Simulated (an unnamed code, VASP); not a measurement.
## MoSeS: VASP beside the unnamed code

```xyz
3
Lattice="3.1553 0.0000 0.0000 -1.5776 2.7326 0.0000 0.0000 0.0000 24.5200" Properties=species:S:1:pos:R:3 pbc="T T T"
S     0.0000    0.0000   13.6210
Mo    0.0000    1.8217   15.1563
Se    0.0000    0.0000   16.8697
```

Alike in both runs: task single point; functional PBEsol; dispersion D4; k mesh 12 × 12 × 1; occupations gaussian, width 0.04 eV; no spin polarisation.

```csv
,VASP,unnamed code
version,VASP 6.6.1,unnamed code
potentials or method,"VASP PAW PBE potentials, release 64 (S, Mo_sv, Se)","scalar-relativistic, plane waves, PAW"
plane-wave cutoff (eV),400,420
valence electrons in the cell,26,36
```

```tsv
	VASP	unnamed code	unnamed code less VASP
gap on the k mesh at the Fermi level (eV)	1.69	1.68	-0.003
least direct gap on the mesh (eV)	1.88	1.87	-0.003
rms of the force components (eV/Å)	0.026	0.029	+0.0031
```

VASP's potentials were made for PBE, not for PBEsol, and the unnamed code warns of the same on its side. Atom by atom the forces differ by 0.023 eV/Å (rms over components). VASP's potentials hold 26 valence electrons a cell and the unnamed code's 36, so a difference there can come from the potentials and not from the codes.

Time and hardware:

- unnamed code: 8.7 s of wall time on 2 threads of an Intel Xeon Platinum 8259CL (Skylake/Cascade Lake), started by `dft run input.yaml --threads 2 --pin off --max-ram 5120MiB --backend cpu --events-out ev --progress --plain --runs-dir out`.

Each time is that of a single run on a host shared with other jobs, which can slow it. A time includes anything else that the run computed. The unnamed code was a development build. These times show the scale of the cost.
